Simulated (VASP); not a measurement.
Set up this calculation in VASP 6.6.1, as the native input.

```
Task                   : single point
Functional             : LDA
Potentials or basis    : VASP PAW PBE potentials, release 64 (Gd)
Cutoff                 : 600 eV
k mesh                 : 6 × 6 × 4
Occupations            : gaussian, width 0.1 eV
Spin                   : collinear spin, ferromagnetic start
Starting moments       : [7.0, 7.0] μB
Dipole correction      : no
Further INCAR settings : ALGO = Normal; EDIFF = 1e-06; NBANDS = 29
```

The structure of Gd lies in POSCAR:

```
Gd
1.0
    3.6360000000      0.0000000000      0.0000000000
   -1.8180000000      3.1488683680      0.0000000000
    0.0000000000      0.0000000000      5.7826000000
Gd
2
Direct
    0.3333333330      0.6666666670      0.2500000000
    0.6666666670      0.3333333330      0.7500000000
```

These files were run (other wordings do the same):

INCAR

```
ALGO = Normal
EDIFF = 1E-6
ENCUT = 600
GGA = CA
GGA_COMPAT = False
ISIF = 2
ISMEAR = 0
ISPIN = 2
LASPH = True
LCHARG = False
LMAXMIX = 6
LORBIT = 11
LREAL = False
LWAVE = False
MAGMOM = 7 7
NBANDS = 29
NELM = 200
PREC = Accurate
SIGMA = 0.1
```

KPOINTS

```
k-points
0
Gamma
  6 6 4
```

Potentials or basis: VASP PAW PBE potentials, release 64 (Gd).

Launch:

```sh
$ cat potpaw_PBE.64/Gd/POTCAR > POTCAR
$ mpirun -np 1 vasp_std > vasp.out
```

Results of the run:

```
Pressure                                              : -3.7 GPa
Net moment                                            : 14.84 μB per cell
Site moments                                          : Gd +6.91 μB
Valence electrons inside the program's atomic spheres : Gd 15.19
```

Caveat: the cell stands under tension; the PAW data sets were made with another functional, which shifts forces and pressure a little.

Run time: 7 min on 1 thread of Intel Xeon 8481C (shared host), peak memory 0.23 GiB.
